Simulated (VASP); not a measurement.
LaSI: single point with PBE+D3(BJ)

The system is LaSI, a slab with vacuum.

```xyz
3
Lattice="4.6498 0.0000 0.0000 -2.3249 3.8351 0.0000 0.0000 0.0000 32.0000" Properties=species:S:1:pos:R:3 pbc="T T T"
La    0.0000   -0.0103   16.3624
S     0.0000    2.5908   17.3521
I     2.3249    1.2546   14.2855
```

This cell differs from its parent crystal: strain along x +0.050, then relaxed in part.

- Program: VASP 6.6.1
- Task: single point
- Functional: PBE
- Dispersion: D3(BJ)
- Potentials or basis: VASP PAW PBE potentials, release 64 (La, S, I)
- Cutoff: 400 eV
- k mesh: 6 × 6 × 1
- Occupations: gaussian, width 0.02 eV
- Spin: no spin polarisation
- Dipole correction: yes
- Further INCAR settings: ALGO = Normal; EDIFF = 1e-06; NBANDS = 19; NELMDL = -8

```json
{
  "Largest force": "0.005 eV/Å",
  "Band gap on the k mesh": "3.32 eV (least direct gap 3.38 eV)",
  "Dispersion energy per atom": "-0.197 eV"
}
```

Forces on the atoms (eV/Å):
```
La   0.000  0.000 -0.002
S    0.000  0.004 -0.001
I    0.000 -0.004  0.003
```

Levels at points of the mesh, in eV from the valence-band top:
```
           k point  band 10  band 11  band 12  band 13  band 14  band 15
(0.00, 0.00, 0.00)    -0.24    -0.13     0.00     3.51     3.58     3.67
(0.50, 0.00, 0.00)    -0.61    -0.33    -0.12     3.34     3.58     3.59
(0.00, 0.50, 0.00)    -0.55    -0.40    -0.14     3.40     3.56     3.60
```

Run time: 6.8 min on 1 thread of Intel Xeon 8481C, with other jobs on the host, peak memory 0.54 GiB.

Caveat: the cell differs from its parent crystal (strain along x +0.050, then relaxed in part); spin-orbit coupling is left out, which moves the levels of the heavy elements.
